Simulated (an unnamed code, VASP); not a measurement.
# CaAlSiH: VASP beside the unnamed code

```xyz
4
Lattice="4.0896 0.0000 0.0000 -2.0448 3.5417 0.0000 0.0000 0.0000 4.4576" Properties=species:S:1:pos:R:3 pbc="T T T"
Ca    0.0000    0.0000    4.4892
Al    2.0448    1.1806    2.0692
Si    0.0000    2.3611    2.5223
H     2.0448    1.1806    0.3101
```

Alike in both runs: functional LDA; k mesh 12 × 12 × 8; occupations gaussian, width 0.01 eV; no spin polarisation.

The unnamed code relaxed the structure, and its values are those at the end. VASP's run is a single point on that final structure, the one shown.

|  | VASP | unnamed code |
| --- | --- | --- |
| version | VASP 6.6.1 | unnamed code |
| potentials or method | VASP PAW LDA potentials, release 64 (Ca_sv, Al, Si, H), cutoff 520 eV | scalar-relativistic, plane waves, PAW |
| valence electrons in the cell | 18 | 18 |

```tsv
	VASP	unnamed code	unnamed code less VASP
gap on the k mesh at the Fermi level (eV)	0.12	0.13	+0.001
least direct gap on the mesh (eV)	0.97	0.98	+0.008
pressure (GPa)	0.1	0.0	-0.14
```

LDA's correlation is that of Perdew and Zunger in VASP and of Perdew and Wang (1992) in the unnamed code.

How long it took:

- unnamed code: 65 s of wall time on 1 thread of an Intel Xeon 6975P-C (Granite Rapids), started by `dft run input.yaml --threads 1 --pin off --max-ram 2048MiB --backend cpu --events-out ev --progress --plain --runs-dir out`.

Each run was timed once on a shared host, so it is rough. The unnamed code's time covers its whole relaxation, of 8 steps. The unnamed code was a development build. These times show the scale of the cost.
